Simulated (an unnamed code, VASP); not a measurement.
## One calculation of Te2Mo, two programs

```xyz
12
Lattice="6.3306 0.0000 -0.0061 0.0000 3.4691 0.0000 -0.9602 0.0000 13.2761" Properties=species:S:1:pos:R:3 pbc="T T T"
Te    3.1917    2.6019    4.5799
Te    2.1786    0.8673    8.6901
Te    3.6270    0.8673    1.4127
Te    1.7434    2.6019   11.8573
Te    0.4635    2.6019    2.0635
Te    4.9069    0.8673   11.2064
Te   -0.0384    0.8673    5.2156
Te    5.4088    2.6019    8.0544
Mo    1.5384    2.6019    6.7218
Mo    3.8320    0.8673    6.5482
Mo    1.1455    0.8673    0.1069
Mo    4.2249    2.6019   13.1631
```

Alike in both runs: functional PBE; dispersion D3(BJ); k mesh 6 × 10 × 4; occupations gaussian, width 0.1 eV; no spin polarisation.

The unnamed code relaxed the structure, and its values are those at the end. VASP's run is a single point on that final structure, the one shown.

|  | VASP | unnamed code |
| --- | --- | --- |
| version | VASP 6.6.1 | unnamed code |
| potentials or method | VASP PAW PBE potentials, release 64 (Te, Mo_sv) | scalar-relativistic, plane waves, PAW |
| plane-wave cutoff (eV) | 520 | 420 |
| valence electrons in the cell | 104 | 184 |

```tsv
	VASP	unnamed code	unnamed code less VASP
gap on the k mesh at the Fermi level (eV)	none	none	-
pressure (GPa)	0.0	0.0	+0.01
rms of the force components (eV/Å)	0.007	0.002	-0.0047
```

A gap of «none» marks a metal or a gap that the smearing closes. VASP's potentials hold 104 valence electrons a cell and the unnamed code's 184, so a difference there can come from the potentials and not from the codes.

Neither program's run includes spin-orbit coupling.

Run times:

- unnamed code: 154 s of wall time on 8 threads of an Intel Xeon Platinum 8488C (Sapphire Rapids), started by `dft run input.yaml --threads 8 --pin off --max-ram 22528MiB --backend cpu --events-out ev --progress --plain --runs-dir out`.

Each run was timed once on a shared host, so it is rough. The unnamed code's time covers its whole relaxation, of 7 steps. The unnamed code was a development build.
